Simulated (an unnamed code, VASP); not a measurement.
Two plane-wave programs on FeO

The input INCAR:

```
ALGO = Normal
EDIFF = 1E-6
ENCUT = 600
GGA = PE
GGA_COMPAT = False
ISIF = 2
ISMEAR = 0
ISPIN = 2
LASPH = True
LCHARG = False
LMAXMIX = 4
LORBIT = 11
LREAL = False
LWAVE = False
MAGMOM = 3.79 0.35
NBANDS = 18
NELM = 200
PREC = Accurate
SIGMA = 0.15
```

File KPOINTS:

```
k-points
0
Gamma
  20 20 20
```

The input POSCAR:

```
FeO
1.0
    0.0000000000      2.2416160000      2.3278320000
    2.2416160000      0.0000000000      2.3278320000
    2.2416160000      2.2416160000      0.0000000000
Fe O
1 1
Direct
    0.0000000000      0.0000000000      0.0000000000
    0.5000000000      0.5000000000      0.5000000000
```

Input for the unnamed code:

```yaml
crystal:
  lattice:
    - [0.0, 2.241616, 2.327832]
    - [2.241616, 0.0, 2.327832]
    - [2.241616, 2.241616, 0.0]
  atoms:
    - { symbol: Fe, position: [0.0, 0.0, 0.0], spin: 3.79 }
    - { symbol: O, position: [0.5, 0.5, 0.5], spin: 0.35 }
basis:
  ecutwfc: 420
kpoints:
  mp_grid: { grid: [20, 20, 20] }
hamiltonian:
  xc: pbe
scf:
  occupations: { method: gaussian, width: 0.15 }
output:
  forces: true
  stress: true
  eigenvalues: true
  populations: true
magnetization:
  spin_polarized: true
```

Change from the starting cell: strain +0.040 along x and y, +0.080 along z, atoms carried along.

Alike in both runs: task single point; functional PBE; k mesh 20 × 20 × 20; occupations gaussian, width 0.15 eV; collinear spin.

```csv
,VASP,unnamed code
version,VASP 6.6.1,unnamed code
potentials or method,"VASP PAW PBE potentials, release 64 (Fe, O)","scalar-relativistic, plane waves, PAW"
plane-wave cutoff (eV),600,420
valence electrons in the cell,14,22
```

|  | VASP | unnamed code | unnamed code less VASP |
| --- | --- | --- | --- |
| gap on the k mesh at the Fermi level (eV) | none | none | - |
| pressure (GPa) | -20.3 | -19.9 | +0.33 |
| traceless stress, the component that is largest in VASP (GPa) | 0.20 | 0.26 | +0.066 |
| net moment per atom (μB) | 2.00 | 2.01 | +0.002 |
| size of the moment on the site where the two differ most (μB) | 3.64 | 3.50 | -0.134 |

Site moments also hang on the region over which each program counts them. A gap of «none» marks a metal or a gap that the smearing closes. VASP's potentials hold 14 valence electrons a cell and the unnamed code's 22, so a difference there can come from the potentials and not from the codes.

How long it took:

- unnamed code: 46 s of wall time on 1 thread of an Arm Neoverse V1, started by `dft run input.yaml --threads 1 --pin off --max-ram 2560MiB --backend cpu --events-out ev --progress --plain --runs-dir out`.

Each time is that of a single run on a host shared with other jobs, which can slow it. A time includes anything else that the run computed. The unnamed code was a development build.
